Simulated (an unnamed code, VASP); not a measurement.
# Cu3I in VASP and in the unnamed code

```
Cu I
1.0
     4.06433    0.00000    0.00000
     0.00000    4.06433    0.00000
     0.00000    0.00000    4.06433
Cu I
3 1
Cartesian
  0.0000 2.0322 2.0322
  2.0322 0.0000 2.0322
  2.0322 2.0322 0.0000
  0.0000 0.0000 0.0000
```

Alike in both runs: functional PBE; k mesh 4 × 4 × 4; occupations gaussian, width 0.1 eV; no spin polarisation.

The unnamed code relaxed the structure, and its values are those at the end. VASP's run is a single point on that final structure, the one shown.

|  | VASP | unnamed code |
| --- | --- | --- |
| version | VASP 6.6.1 | unnamed code |
| potentials or method | VASP PAW PBE potentials, release 64 (Cu, I) | scalar-relativistic, plane waves, PAW |
| plane-wave cutoff (eV) | 520 | 420 |
| valence electrons in the cell | 40 | 74 |

The unnamed code gave:

```
gap on the k mesh at the Fermi level (eV) : 0.12
least direct gap on the mesh (eV)         : 0.49
pressure (GPa)                            : 0.0
```

Task: Which values does VASP return?

Result: gap on the k mesh at the Fermi level (eV): 0.12; least direct gap on the mesh (eV): 0.49; pressure (GPa): 0.3.

VASP's potentials hold 40 valence electrons a cell and the unnamed code's 74, so a difference there can come from the potentials and not from the codes.

Neither program's run includes spin-orbit coupling.

Time and hardware:

|  | VASP | unnamed code |
| --- | --- | --- |
| wall time | not given | 6.8 s |
| run on | 1 core | 1 thread |
| processor | Intel Xeon Platinum 8259CL (Skylake/Cascade Lake) | Intel Xeon 6975P-C (Granite Rapids) |
| launch command | `mpirun -np 1 vasp_std > vasp.out` | `dft run input.yaml --threads 1 --pin off --max-ram 2560MiB --backend cpu --events-out ev --progress --plain --runs-dir out` |

Each run was timed once on a host shared with other jobs, which can slow it. The unnamed code's time covers its whole relaxation, of 5 steps. The unnamed code was a development build.
